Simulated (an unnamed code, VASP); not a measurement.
Sc2Si3Se: VASP beside the unnamed code

```
Sc Si Se
1.0
     5.20583    0.00000    0.00000
    -2.60292    4.50838    0.00000
     0.00000    0.00000    4.82290
Sc Si Se
2 3 1
Direct
  0.66667 0.33333 0.44419
  0.33333 0.66667 0.44419
  0.00000 0.50000 0.94411
  0.50000 0.00000 0.94411
  0.50000 0.50000 0.94411
  0.00000 0.00000 0.44927
```

Change from the starting cell: species swapped into the NaSn2Pd3 type (P6mm, No. 183).

Alike in both runs: functional PBE; k mesh 6 × 6 × 4; occupations gaussian, width 0.1 eV; no spin polarisation.

The unnamed code relaxed the structure, and its values are those at the end. VASP's run is a single point on that final structure, the one shown.

|  | VASP | unnamed code |
| --- | --- | --- |
| version | VASP 6.6.1 | unnamed code |
| potentials or method | VASP PAW PBE potentials, release 64 (Sc_sv, Si, Se) | scalar-relativistic, plane waves, PAW |
| plane-wave cutoff (eV) | 520 | 420 |
| valence electrons in the cell | 40 | 50 |

```csv
,VASP,unnamed code,unnamed code less VASP
gap on the k mesh at the Fermi level (eV),none,none,-
pressure (GPa),0.1,0.0,-0.11
rms of the force components (eV/Å),0.007,0.007,0.0000
```

A gap of «none» marks a metal or a gap that the smearing closes. VASP's potentials hold 40 valence electrons a cell and the unnamed code's 50, so a difference there can come from the potentials and not from the codes.

Cost of the runs:

|  | VASP | unnamed code |
| --- | --- | --- |
| wall time | not given | 268 s |
| run on | 1 core | 1 thread |
| processor | Intel Xeon 8259CL | AMD EPYC 7571 |
| launch command | `mpirun -np 1 vasp_std > vasp.out` | `dft run input.yaml --threads 1 --pin off --max-ram 2560MiB --backend cpu --events-out ev --progress --plain --runs-dir out` |

Each time is that of a single run on a host shared with other jobs, which can slow it. The unnamed code's time covers its whole relaxation, of 10 steps. The unnamed code was a development build.
